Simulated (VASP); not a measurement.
CoO: single point with PBE

Crystal: CoO.

```
Co O
1.0
     0.00000    2.37448    2.37448
     2.37448    0.00000    2.37448
     2.37448    2.37448    0.00000
Co O
1 1
Direct
  0.00000 0.00000 0.00000
  0.25000 0.25000 0.25000
```

```json
{
 "Program": "VASP 6.6.1",
 "Task": "single point",
 "Functional": "PBE",
 "Potentials or basis": "VASP PAW PBE potentials, release 64 (Co, O)",
 "Cutoff": "520 eV",
 "k mesh": "10 × 10 × 10",
 "Occupations": "fermi-dirac, width 0.05 eV",
 "Spin": "collinear spin, ferromagnetic start",
 "Starting moments": "[3.0, 0.0] μB"
}
```

| Property | Result |
| --- | --- |
| Pressure | -15.0 GPa |
| Net moment | 2.99 μB per cell |
| Site moments | Co +2.56; O +0.32 μB |
| Valence electrons inside the program's atomic spheres | Co 7.74; O 4.93 |

Levels at points of the mesh, in eV from the Fermi level:
Spin up:
| k point | band 7 | band 8 | band 9 | band 10 | band 11 | band 12 |
| --- | --- | --- | --- | --- | --- | --- |
| (0.00, 0.00, 0.00) | -0.07 | -0.07 | -0.07 | -0.02 | 13.07 | 13.07 |
| (0.50, 0.00, 0.00) | -2.12 | -0.72 | -0.72 | 5.06 | 6.44 | 12.60 |
| (0.50, 0.50, 0.00) | -1.85 | -1.85 | -1.53 | 4.83 | 8.53 | 10.51 |
Spin down:
```
           k point  band 4  band 5  band 6  band 7  band 8  band 9
(0.00, 0.00, 0.00)   -3.87   -0.38   -0.38    0.57    2.41    2.41
(0.50, 0.00, 0.00)   -3.72   -0.18   -0.18    0.49    1.69    1.69
(0.50, 0.50, 0.00)   -3.54   -0.23   -0.11    0.04    1.08    1.08
```

Run time: 28 s on 1 thread of Intel(R) Xeon(R) 6975P-C (Granite Rapids) (shared host), peak memory 0.19 GiB.

Caveat: the cell stands under tension; a cell with one magnetic atom can't hold antiferromagnetic order, which such compounds often take; semilocal functionals often make such compounds metallic where correlation or magnetic order opens a gap, which also shifts bond lengths.
